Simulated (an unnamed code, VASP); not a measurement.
# W: VASP beside the unnamed code

```
CELL_PARAMETERS angstrom
0.00000 2.00858 1.97845
2.00858 0.00000 1.97845
2.00858 2.00858 0.00000
ATOMIC_POSITIONS crystal
W 0.00000 0.00000 0.00000
```

Change from the starting cell: strain +0.000 along x and y, -0.015 along z, atoms carried along.

Alike in both runs: task single point; functional r2SCAN; k mesh 26 × 26 × 26; occupations gaussian, width 0.15 eV; no spin polarisation.

|  | VASP | unnamed code |
| --- | --- | --- |
| version | VASP 6.6.1 | unnamed code |
| potentials or method | VASP PAW PBE potentials, release 64 (W_sv) | scalar-relativistic, plane waves, PAW |
| plane-wave cutoff (eV) | 550 | 500 |
| valence electrons in the cell | 14 | 14 |

|  | VASP | unnamed code | unnamed code less VASP |
| --- | --- | --- | --- |
| gap on the k mesh at the Fermi level (eV) | none | none | - |
| pressure (GPa) | 5.8 | 4.6 | -1.25 |
| traceless stress, the component that is largest in VASP (GPa) | -4.63 | -4.56 | +0.067 |

VASP's potentials were made for PBE, not for r2SCAN. A gap of «none» marks a metal or a gap that the smearing closes. The functional is the same, so the differences come from potentials, cutoffs and numerics.

Neither program's run includes spin-orbit coupling.

Time and hardware:

|  | VASP | unnamed code |
| --- | --- | --- |
| wall time | not given | 6.5 s |
| run on | 1 core | 2 threads |
| processor | virtual AMD Turin | virtual AMD Turin (Zen 5) |
| launch command | `mpirun -np 1 vasp_std > vasp.out` | `dft run input.yaml --threads 2 --pin off --max-ram 5120MiB --backend cpu --events-out ev --progress --plain --runs-dir out` |

Each run was timed once on a host shared with other jobs, which can slow it. A time includes anything else that the run computed. The unnamed code was a development build.
